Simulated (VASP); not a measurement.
Here is a VASP 6.6.1 calculation.

Contents of INCAR:

```
SYSTEM = CuF3
PREC = Accurate ; ENCUT = 520
EDIFF = 1E-7 ; ISMEAR = 0
SIGMA = 0.05 ; LREAL = .FALSE.
LASPH = .TRUE. ; NELM = 150
ALGO = Normal ; ISIF = 2
LWAVE = .FALSE. ; LCHARG = .FALSE.
ISPIN = 2 ; MAGMOM = 0.78 -0.78 0 0 0 0 0 0
LORBIT = 11 ; LMAXMIX = 4
GGA = PE ; NBANDS = 46
KPAR = 4
```

KPOINTS

```
regular mesh
0
G
  10 10 5
  0 0 0
```

File POSCAR:

```
CuF3
1.0
    3.7897726989      0.0189488635      3.7897726989
    0.0189488635      3.7897726989      3.7897726989
    0.0000000000      0.0000000000      7.5795453978
Cu F
2 6
Direct
    0.0000000000      0.0000000000      0.0000000000
    0.0000000000      0.0000000000      0.5000000000
    0.5000000000      0.0000000000      0.7500000000
    0.0000000000      0.0000000000      0.2500000000
    0.0000000000      0.5000000000      0.7500000000
    0.5000000000      0.0000000000      0.2500000000
    0.0000000000      0.0000000000      0.7500000000
    0.0000000000      0.5000000000      0.2500000000
```

Potentials or basis: VASP PAW PBE potentials, release 64 (Cu, F).

The run is started by

```bash
$ cat potpaw_PBE.64/Cu/POTCAR potpaw_PBE.64/F/POTCAR > POTCAR
$ mpirun -np 4 vasp_std > vasp.out
```

Question: What does it give for the band gap on the k mesh?

Answer: 0.26 eV.

Question: Predict the site moments.

Answer: Cu +0.64, -0.64; F +0.00 μB.

Stress tensor (GPa, compression positive):
```
 0.31 -0.25  0.00
-0.25  0.31  0.00
 0.00  0.00  0.31
```

A k mesh can miss the band edges.

The PBE single point behind this (8 atoms in its input) needed 3.5 min of wall time on 4 MPI ranks of Intel Xeon 6975P-C (Granite Rapids). The host was shared with other jobs.
